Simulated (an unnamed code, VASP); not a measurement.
## One calculation of Pb, two programs

```
Pb
1.0
     0.00000    2.52094    2.52094
     2.52094    0.00000    2.52094
     2.52094    2.52094    0.00000
Pb
1
Direct
  0.00000 0.00000 0.00000
```

Alike in both runs: functional PBE; k mesh 14 × 14 × 14; occupations gaussian, width 0.1 eV; no spin polarisation.

The unnamed code relaxed the structure, and its values are those at the end. VASP's run is a single point on that final structure, the one shown.

|  | VASP | unnamed code |
| --- | --- | --- |
| version | VASP 6.6.1 | unnamed code |
| potentials or method | VASP PAW PBE potentials, release 64 (Pb_d) | scalar-relativistic, plane waves, PAW |
| plane-wave cutoff (eV) | 500 | 420 |
| valence electrons in the cell | 14 | 14 |

VASP gave:

| Item | Value |
| --- | --- |
| gap on the k mesh at the Fermi level (eV) | none |
| pressure (GPa) | -0.1 |

Q: What did the unnamed code give for the same quantities?

A: gap on the k mesh at the Fermi level (eV): none; pressure (GPa): 0.0.

A gap of «none» marks a metal or a gap that the smearing closes. With one functional, cell and mesh, what is left measures potentials, basis and numerics.

Neither program's run includes spin-orbit coupling.

Cost of the runs:

|  | unnamed code | VASP |
| --- | --- | --- |
| wall time | 2.2 s | not given |
| run on | 8 threads | 1 core |
| processor | AMD EPYC 7R43 (Zen 3) | Intel Xeon 8259CL |
| launch command | `dft run input.yaml --threads 8 --pin off --max-ram 22528MiB --backend cpu --events-out ev --progress --plain --runs-dir out` | `mpirun -np 1 vasp_std > vasp.out` |

Each run was timed once on a host shared with other jobs, which can slow it. The unnamed code's time covers its whole relaxation, of 4 steps. The unnamed code was a development build. These times show the scale of the cost.
